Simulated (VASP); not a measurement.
Write the native input for VASP 6.6.1 that does the following.

```yaml
Task: single point
Functional: PBEsol
Potentials_or_basis: VASP PAW PBE potentials, release 64 (Ca_sv, Zn)
Cutoff: 520 eV
k_mesh: 2 × 2 × 2, shifted
Occupations: fermi-dirac, width 0.05 eV
Spin: no spin polarisation
Dipole_correction: no
Further_INCAR_settings: LREAL = Auto; ALGO = Normal; EDIFF = 1e-07; NBANDS = 102
```

The structure of CaZn lies in POSCAR:

```
CaZn
1.0
    0.0000000000      0.0000000000      7.2973674400
    7.2973674400      0.0000000000      0.0000000000
    0.0000000000      7.2973674400      0.0000000000
Ca Zn
8 8
Direct
   -0.0009433539     -0.0009891238      0.0061054895
    0.4710976977     -0.0109629946      0.0271012802
    0.0196084412     -0.0003290228      0.4992226347
    0.5049315428      0.0027115258      0.5020387188
    0.0245572121      0.4904352192     -0.0030635706
    0.4949547943      0.5016141821     -0.0048072131
   -0.0009969349      0.5055073669      0.4945294354
    0.4924179890      0.5060227583      0.5081206381
    0.2600228117      0.2597473699      0.2511039789
    0.7532550670      0.2503374011      0.2484027308
    0.2365203636      0.2332933094      0.7414576619
    0.7599718728      0.2509965429      0.7303203578
    0.2540472321      0.7513990552      0.2913734326
    0.7512494122      0.7181336342      0.2201396618
    0.2295259234      0.7496478758      0.7381223495
    0.7727936199      0.7747130793      0.7444529887
```

This cell differs from its parent crystal: dynamics (nvt langevin) at 200 K, volume x 1.0, from the last frame before.

These files were run (other wordings do the same):

INCAR

```
ALGO = Normal ; EDIFF = 1E-7
ENCUT = 520 ; GGA = PS
ISIF = 2 ; ISMEAR = -1
LASPH = T ; LCHARG = F
LREAL = Auto ; LWAVE = F
NBANDS = 102 ; NELM = 80
PREC = Accurate ; SIGMA = 0.05
```

KPOINTS

```
Automatic mesh
0
Gamma
  2 2 2
  0.5 0.5 0.5
```

Potentials or basis: VASP PAW PBE potentials, release 64 (Ca_sv, Zn).

Command:

```bash
$ cat potpaw_PBE.64/Ca_sv/POTCAR potpaw_PBE.64/Zn/POTCAR > POTCAR
$ mpirun -np 1 vasp_std > vasp.out
```

Results of the run:

```yaml
Pressure: -0.6 GPa
Largest_force: 0.752 eV/Å
```

Caveat: the k points lie up to 0.43 Å⁻¹ apart; the atoms stand as in a frame of molecular dynamics; the PAW data sets were made with another functional, which shifts forces and pressure a little.

Wall time 3.9 min on 1 thread of Intel(R) Xeon(R) Platinum 8488C (Sapphire Rapids), with other jobs on the host, peak memory 0.43 GiB.
